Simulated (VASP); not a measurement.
# Ag (Fm-3m) in VASP: further runs, part 2 of 2

VASP 6.6.1. The steps go on from the part before.

### Step 4. Single point, PBE, non-collinear spin, zero start, spin-orbit coupling

Contents of INCAR:

```
  PREC = Accurate
  ENCUT = 500
  EDIFF = 1E-6
  ISMEAR = -1
  SIGMA = 0.1
  LREAL = F
  LASPH = T
  NELM = 200
  ALGO = Normal
  ISIF = 2
  LWAVE = F
  LCHARG = F
  MAGMOM = 0 0 0
  LORBIT = 11
  LSORBIT = T
  GGA_COMPAT = F
  LORBMOM = T
  LMAXMIX = 4
  GGA = PE
  NBANDS = 22
```

Contents of KPOINTS:

```
regular mesh
0
Gamma
  13 13 13
```

Contents of POSCAR:

```
Ag
1.0
    0.0000000000      2.0734381516      2.0734381516
    2.0734381516      0.0000000000      2.0734381516
    2.0734381516      2.0734381516      0.0000000000
Ag
1
Direct
    0.0000000000      0.0000000000      0.0000000000
```

Potentials or basis: VASP PAW PBE potentials, release 64 (Ag).

Launch:

```bash
> cat potpaw_PBE.64/Ag/POTCAR > POTCAR
> mpirun -np 1 vasp_ncl > vasp.out
```

OUTCAR:

```text
PREC = Accurate
   ENCUT = 500
   EDIFF = 1E-6
   ISMEAR = -1
   LREAL = F
   LASPH = T
   NELM = 200
   ISIF = 2
   LORBIT = 11
   LSORBIT = T
   GGA = PE

 ion  position               nearest neighbor table
   1  0.000  0.000  0.000-

  LATTYP: Found a face centered cubic cell.
 ALAT       =     4.1468763032

  Lattice vectors:

 A1 = (   0.0000000000,   2.0734381516,   2.0734381516)
 A2 = (   2.0734381516,   0.0000000000,   2.0734381516)
 A3 = (   2.0734381516,   2.0734381516,   0.0000000000)

Analysis of symmetry for initial positions (statically):
=====================================================================
 Subroutine PRICEL returns:
 Original cell was already a primitive cell.

 Routine SETGRP: Setting up the symmetry group for a
 face centered cubic supercell.

 Subroutine GETGRP returns: Found 48 space group operations
 (whereof 48 operations were pure point group operations)
 out of a pool of 48 trial point group operations.

The static configuration has the point symmetry O_h .

Analysis of symmetry for dynamics (positions and initial velocities):
=====================================================================
 Subroutine PRICEL returns:
 Original cell was already a primitive cell.

 Routine SETGRP: Setting up the symmetry group for a
 face centered cubic supercell.

 Subroutine GETGRP returns: Found 48 space group operations
 (whereof 48 operations were pure point group operations)
 out of a pool of 48 trial point group operations.

The dynamic configuration has the point symmetry O_h .

Analysis of structural, dynamic, and magnetic symmetry:
=====================================================================
 Subroutine PRICEL returns:
 Original cell was already a primitive cell.

 Routine SETGRP: Setting up the symmetry group for a
 face centered cubic supercell.

 Subroutine GETGRP returns: Found 48 space group operations
 (whereof 48 operations were pure point group operations)
 out of a pool of 48 trial point group operations.

The overall configuration has the point symmetry O_h .

 Subroutine INISYM returns: Found 48 space group operations
 (whereof 48 operations are pure point group operations),
 and found     1 'primitive' translations

----------------------------------------------------------------------------------------

                                     Primitive cell

  volume of cell :      17.8280

  direct lattice vectors                    reciprocal lattice vectors
     0.000000000  2.073438152  2.073438152    -0.241145365  0.241145365  0.241145365
     2.073438152  0.000000000  2.073438152     0.241145365 -0.241145365  0.241145365
     2.073438152  2.073438152  0.000000000     0.241145365  0.241145365 -0.241145365

  length of vectors
     2.932284355  2.932284355  2.932284355     0.417676024  0.417676024  0.417676024

  position of ions in fractional coordinates (direct lattice)
     0.000000000  0.000000000  0.000000000

  ion indices of the primitive-cell ions
   primitive index   ion index
                 1           1

----------------------------------------------------------------------------------------

 KPOINTS: regular mesh

Automatic generation of k-mesh.
 Grid dimensions read from file:
 generate k-points for:   13   13   13

 Generating k-lattice:

  Cartesian coordinates                     Fractional coordinates (reciprocal lattice)
[... 91 lines left out ...]
  energy-cutoff  :      500.00
  volume of cell :       17.83
 maximum number of plane-waves:       930
 NGX is ok and might be reduce to    24

 number of electron      11.0000000 magnetization      -0.0000000     -0.0000000      0.0000000

 number of electron      11.0000000 magnetization      -0.0000000     -0.0000000     -0.0000000

 number of electron      11.0000000 magnetization       0.0000000      0.0000000      0.0000000

 Free energy of the ion-electron system (eV)
  ---------------------------------------------------
  ext. energy  EPLUGINS =         0.00000000
  ---------------------------------------------------
  free energy    TOTEN  =        -2.74788478 eV

  energy without entropy =       -2.73723566  energy(sigma->0) =       -2.74256022

 E-fermi :   7.9747     XC(G=0): -11.9472

 val. band max:        7.9514760763   @ k =  -0.4615   0.0769   0.0000
 cond. band min:       8.0096818130   @ k =  -0.3077   0.2308   0.0000
 fundamental gap:      0.0582057368
 Fermi energy:         7.9746537561

 k-point     1 :       0.0000    0.0000    0.0000
  band No.  band energies     occupation
      1       0.3791      1.00000
      2       0.3791      1.00000
      3       2.9872      1.00000
      4       2.9872      1.00000
      5       2.9872      1.00000
      6       2.9872      1.00000
[... 589 lines left out ...]
     21      32.1327      0.00000
     22      32.1399      0.00000

 [... further k-points ...]

------------------------ aborting loop because EDIFF is reached ----------------------------------------

  FORCE on cell =-STRESS in cart. coord.  units (eV):
  Direction    XX          YY          ZZ          XY          YZ          ZX
  --------------------------------------------------------------------------------------
  -------------------------------------------------------------------------------------
  Total       -0.0200494     -0.0200494     -0.0200494      0.0000000      0.0000000     -0.0000000
  in kB       -1.8018061     -1.8018061     -1.8018061      0.0000000      0.0000000     -0.0000000
  external PRESSURE =      -1.8018061 kB  Pullay stress =       0.0000000 kB

 VOLUME and BASIS-vectors are now :
 -----------------------------------------------------------------------------
  energy-cutoff  :      500.00
  volume of cell :       17.83
      direct lattice vectors                 reciprocal lattice vectors
     0.000000000  2.073438152  2.073438152    -0.241145365  0.241145365  0.241145365
     2.073438152  0.000000000  2.073438152     0.241145365 -0.241145365  0.241145365
     2.073438152  2.073438152  0.000000000     0.241145365  0.241145365 -0.241145365

 POSITION                                       TOTAL-FORCE (eV/Angst)
 -----------------------------------------------------------------------------------
      0.00000      0.00000      0.00000        -0.000000     -0.000000     -0.000000
 -----------------------------------------------------------------------------------
    total drift:                               -0.000000      0.000000     -0.000000

  FREE ENERGIE OF THE ION-ELECTRON SYSTEM (eV)
  ---------------------------------------------------
  free  energy   TOTEN  =        -2.7478847792 eV

  energy  without entropy=       -2.7372356636  energy(sigma->0) =       -2.74256022

 orbital moment (x)

 # of ion     p       d       tot
 ----------------------------------------
  1         0.000   0.000   0.000
 ----------------------------------------
            0.000   0.000   0.000

 orbital moment (y)

 # of ion     p       d       tot
 ----------------------------------------
  1         0.000  -0.000  -0.000
 ----------------------------------------
            0.000  -0.000  -0.000

 orbital moment (z)

 # of ion     p       d       tot
 ----------------------------------------
  1         0.000   0.000   0.000
 ----------------------------------------
            0.000   0.000   0.000

 Spin-Orbit-Coupling matrix elements

 Ion:    1  E_soc:     -0.0532337
 l=   1
     0.0000000    -0.0018585    -0.0018585
    -0.0018585     0.0000000    -0.0018585
    -0.0018585    -0.0018585     0.0000000
 l=   2
     0.0000000    -0.0014854     0.0000000    -0.0014854    -0.0055284
    -0.0014854     0.0000000    -0.0041463    -0.0014854    -0.0013821
     0.0000000    -0.0041463     0.0000000    -0.0041463     0.0000000
    -0.0014854    -0.0014854    -0.0041463     0.0000000    -0.0013821
    -0.0055284    -0.0013821     0.0000000    -0.0013821     0.0000000
 l=   3
     0.0000000     0.0000000     0.0000000     0.0000000     0.0000000     0.0000000     0.0000000
     0.0000000     0.0000000     0.0000000     0.0000000     0.0000000     0.0000000     0.0000000
     0.0000000     0.0000000     0.0000000     0.0000000     0.0000000     0.0000000     0.0000000
     0.0000000     0.0000000     0.0000000     0.0000000     0.0000000     0.0000000     0.0000000
     0.0000000     0.0000000     0.0000000     0.0000000     0.0000000     0.0000000     0.0000000
     0.0000000     0.0000000     0.0000000     0.0000000     0.0000000     0.0000000     0.0000000
     0.0000000     0.0000000     0.0000000     0.0000000     0.0000000     0.0000000     0.0000000

 total charge

# of ion       s       p       d       tot
------------------------------------------
    1        0.407   0.274   9.154   9.835

 magnetization (x)

# of ion       s       p       d       tot
------------------------------------------
    1        0.000   0.000   0.000   0.000

 magnetization (y)

# of ion       s       p       d       tot
------------------------------------------
    1        0.000  -0.000   0.000  -0.000

 magnetization (z)

# of ion       s       p       d       tot
------------------------------------------
    1        0.000  -0.000   0.000  -0.000
```

stdout:

```text
POSCAR found type information on POSCAR Ag
 POSCAR found :  1 types and       1 ions
 scaLAPACK will be used
 LDA part: xc-table for (Slater+PW92), standard interpolation
 POSCAR, INCAR and KPOINTS ok, starting setup
 FFT: planning ... GRIDC
 FFT: planning ... GRID_SOFT
 FFT: planning ... GRID
 WAVECAR not read
 entering main loop
```

Run time: 50 s. Hardware: 1 thread of Intel Xeon 8481C, shared host; peak memory 0.22 GiB.

What came out:

```yaml
Free_energy: -2.7479 eV
Pressure: -0.2 GPa
Net_moment: 0.00 μB per cell
Valence_electrons_inside_the_program's_atomic_spheres: Ag 9.84
```

Moments on the atoms (μB; x, y, z):
```
Ag  0.00 0.00 0.00
```

### Step 5. Overview

| spin | cell | k mesh | gap on the mesh (eV) | pressure (GPa) |
| --- | --- | --- | --- | --- |
| off | a = 2.933 Å, angles 60.0°, 1 atom | 13 × 13 × 13 | none | -0.1 |
| off | a = 2.933 Å, angles 60.0°, 1 atom | 21 × 21 × 21 | none | 0.0 |
| non-collinear, zero start, SOC | a = 2.932 Å, angles 60.0°, 1 atom | 13 × 13 × 13 | - | -0.2 |

Alike in all rows: task single point; level PBE; potentials or basis VASP PAW PBE potentials, release 64 (Ag); cutoff (eV) 500; smearing fermi-dirac 0.1 eV.

Total energies depend on the potentials used, so only differences within one code and one set of settings carry meaning.

The gap in the log of VASP goes by the Fermi energy; the results here count the filled bands.